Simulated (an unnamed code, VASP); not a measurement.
## One calculation of TiO2, two programs

The input POSCAR:

```
TiO2
1.0
    4.6001622756      0.0000000000      0.0000000000
    0.0000000000      4.6001622756      0.0000000000
    0.0000000000      0.0000000000      2.9510772284
Ti O
2 4
Direct
    0.0000000000      0.0000000000      0.0000000000
    0.5000000000      0.5000000000      0.5000000000
    0.3043388831      0.3043388831      0.0000000000
    0.8043388831      0.1956611169      0.5000000000
    0.1956611169      0.8043388831      0.5000000000
    0.6956611169      0.6956611169      0.0000000000
```

File INCAR.step1:

```
  PREC = Accurate
  ENCUT = 520
  EDIFF = 1E-5
  ISMEAR = 0
  SIGMA = 0.05
  LREAL = False
  LASPH = True
  NELM = 80
  ALGO = Normal
  ISIF = 2
  LWAVE = True
  NBANDS = 33
  GGA = PE
  KPAR = 2
```

The input INCAR.step2:

```
  PREC = Accurate
  ENCUT = 520
  EDIFF = 1E-7
  ISMEAR = 0
  SIGMA = 0.05
  LREAL = False
  LASPH = True
  NELM = 80
  ALGO = Normal
  ISIF = 2
  LWAVE = False
  LCHARG = True
  GGA = PE
  LHFCALC = True
  AEXX = 0.35
  PRECFOCK = Fast
  LVHAR = True
  NBANDS = 33
  ISTART = 1
  KPAR = 2
```

File KPOINTS:

```
regular mesh
0
Gamma
  4 4 4
```

Input for the unnamed code:

```yaml
crystal:
  lattice:
    - [4.6001622756, 0.0, 0.0]
    - [0.0, 4.6001622756, 0.0]
    - [0.0, 0.0, 2.9510772284]
  atoms:
    - { symbol: Ti, position: [0.0, 0.0, 0.0] }
    - { symbol: Ti, position: [0.5, 0.5, 0.5] }
    - { symbol: O, position: [0.3043388831, 0.3043388831, 0.0] }
    - { symbol: O, position: [0.8043388831, 0.1956611169, 0.5] }
    - { symbol: O, position: [0.1956611169, 0.8043388831, 0.5] }
    - { symbol: O, position: [0.6956611169, 0.6956611169, 0.0] }
basis:
  ecutwfc: 420
  ecutrho_ratio: 4
kpoints:
  mp_grid: { grid: [4, 4, 4] }
hamiltonian:
  xc: { exchange: pbe, correlation: pbe, exx: { coeff: 0.35 } }
scf:
  occupations: { method: gaussian, width: 0.05 }
  n_extra_bands: 15
output:
  forces: true
  stress: true
  eigenvalues: true
  populations: true
  dos: { projected: true, de: 0.02 }
  write_density: true
  write_potential: true
  elf: true
  volumetric_format: npy
```

Alike in both runs: task single point; functional PBE-based global hybrid with a share of 0.35 of exact exchange; k mesh 4 × 4 × 4; occupations gaussian, width 0.05 eV; no spin polarisation.

```csv
,VASP,unnamed code
version,VASP 6.6.1,unnamed code
potentials or method,"VASP PAW PBE potentials, release 64 (Ti_sv, O)","scalar-relativistic, plane waves, PAW"
plane-wave cutoff (eV),520,420
valence electrons in the cell,48,48
```

|  | VASP | unnamed code | unnamed code less VASP |
| --- | --- | --- | --- |
| gap on the k mesh at the Fermi level (eV) | 5.11 | 5.12 | +0.012 |
| least direct gap on the mesh (eV) | 5.11 | 5.12 | +0.012 |
| pressure (GPa) | -5.5 | -6.1 | -0.60 |
| traceless stress, the component that is largest in VASP (GPa) | 0.33 | 0.16 | -0.171 |
| rms of the force components (eV/Å) | 0.105 | 0.119 | +0.0138 |

VASP's potentials were made for PBE, not for PBE-based global hybrid. Atom by atom the forces differ by 0.014 eV/Å (rms over components). The unnamed code's warnings: stress exchange threshold loose, stress scf threshold loose.

The k mesh is coarse, so the values compare programs but aren't converged.

Cost of the runs:

|  | unnamed code | VASP |
| --- | --- | --- |
| wall time | 16 s | not given |
| run on | 4 threads | 2 cores (one MPI rank each) |
| processor | Arm Neoverse V2 | AMD EPYC 7R13 (Zen 3) |
| launch command | `dft run input.yaml --threads 4 --pin off --max-ram 8192MiB --backend cpu --events-out ev --progress --plain --runs-dir out` | `mpirun -np 2 vasp_std > vasp.out` |

Each run was timed once on a shared host, so it is rough. A run may also have computed things that aren't shown. The unnamed code was a development build.
